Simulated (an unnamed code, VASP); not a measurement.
TePb2S in VASP and in the unnamed code

```
Te Pb S
1.0
     2.16136    1.24786    7.03965
    -2.16136    1.24786    7.03965
     0.00000   -2.49573    7.03965
Te Pb S
1 2 1
Direct
  0.50340 0.50340 0.50340
  0.72063 0.72063 0.78194
  0.27918 0.27918 0.21787
  0.98774 0.98774 0.98774
```

Change from the starting cell: mode 7 frozen in at -0.153 Å and mode 12 at -0.259 Å (largest displacements).

Alike in both runs: task single point; functional LDA; k mesh 9 × 9 × 9; occupations gaussian, width 0.05 eV; no spin polarisation.

|  | VASP | unnamed code |
| --- | --- | --- |
| version | VASP 6.6.1 | unnamed code |
| potentials or method | VASP PAW LDA potentials, release 64 (Te, Pb_d, S), cutoff 500 eV | scalar-relativistic, plane waves, PAW |
| valence electrons in the cell | 40 | 50 |

The unnamed code gave:

| Quantity | Value |
| --- | --- |
| gap on the k mesh at the Fermi level (eV) | 0.56 |
| least direct gap on the mesh (eV) | 0.74 |
| pressure (GPa) | 0.8 |
| traceless stress, the component that is largest in VASP (GPa) | -0.51 |
| rms of the force components (eV/Å) | 0.433 |

Task: Estimate VASP's values.

Result: gap on the k mesh at the Fermi level (eV): 0.54; least direct gap on the mesh (eV): 0.74; pressure (GPa): 0.9; traceless stress, the component that is largest in VASP (GPa): -0.52; rms of the force components (eV/Å): 0.435.

LDA's correlation is that of Perdew and Zunger in VASP and of Perdew and Wang (1992) in the unnamed code. Atom by atom the forces differ by 0.004 eV/Å (rms over components). VASP's potentials hold 40 valence electrons a cell and the unnamed code's 50, so a difference there can come from the potentials and not from the codes.

Spin-orbit coupling is off throughout.

How long it took:

|  | VASP | unnamed code |
| --- | --- | --- |
| wall time | not given | 174 s |
| run on | 1 core | 1 thread |
| processor | Intel Xeon Platinum 8375C (Ice Lake) | Arm Neoverse N1 |
| launch command | `mpirun -np 1 vasp_std > vasp.out` | `dft run input.yaml --threads 1 --pin off --max-ram 2048MiB --backend cpu --events-out ev --progress --plain --runs-dir out` |

Each run was timed once on a shared host, so it is rough. A time includes anything else that the run computed. The unnamed code was a development build. These times show the scale of the cost.
